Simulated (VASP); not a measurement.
A run of VASP 6.6.1 is set up as follows.

File INCAR:

```
SYSTEM = TaMnB4
PREC = Accurate
ENCUT = 520
EDIFF = 1E-7
ISMEAR = 0
SIGMA = 0.1
LREAL = .FALSE.
LASPH = .TRUE.
NELM = 150
ALGO = Normal
ISIF = 2
LWAVE = .FALSE.
LCHARG = .FALSE.
MAGMOM = 0 0 0 0 0 2.35 0 0 0 0 0 0 0 0 0 0 0 0
LORBIT = 11
LSORBIT = .TRUE.
GGA_COMPAT = .FALSE.
LORBMOM = .TRUE.
LMAXMIX = 4
GGA = PE
NBANDS = 52
KPAR = 4
```

KPOINTS

```
Automatic mesh
0
G
  12 12 6
  0 0 0
```

File POSCAR:

```
TaMnB4
1.0
    3.0519134742      0.0000000000      0.0000000000
   -1.5259567371      2.6430345988      0.0000000000
    0.0000000000      0.0000000000      6.2813188335
Ta Mn B
1 1 4
Direct
    0.0000000000      0.0000000000      0.5000000000
    0.0000000000      0.0000000000      0.0000000000
    0.3333333333      0.6666666667      0.7657949874
    0.3333333333      0.6666666667      0.2342050126
    0.6666666667      0.3333333333      0.7657949874
    0.6666666667      0.3333333333      0.2342050126
```

Potentials or basis: VASP PAW PBE potentials, release 64 (Ta_pv, Mn_pv, B).

The run is started by

```console
$ cat potpaw_PBE.64/Ta_pv/POTCAR potpaw_PBE.64/Mn_pv/POTCAR potpaw_PBE.64/B/POTCAR > POTCAR
$ mpirun -np 4 vasp_ncl > vasp.out
```

Question: What does it give for the largest force?

Answer: 0.024 eV/Å.

Question: What does it give for the pressure?

Answer: 0.6 GPa.

Stress tensor (GPa, compression positive):
```
0.46 0.00 0.00
0.00 0.46 0.00
0.00 0.00 0.76
```

Caveat: a cell with one magnetic atom can't hold antiferromagnetic order, which such compounds often take.

Cost: the PBE single point with spin-orbit coupling behind this (6 atoms in its input) needed 8.3 min of wall time on 4 MPI ranks of virtual AMD Turin. The host was shared with other jobs, which can slow a run.
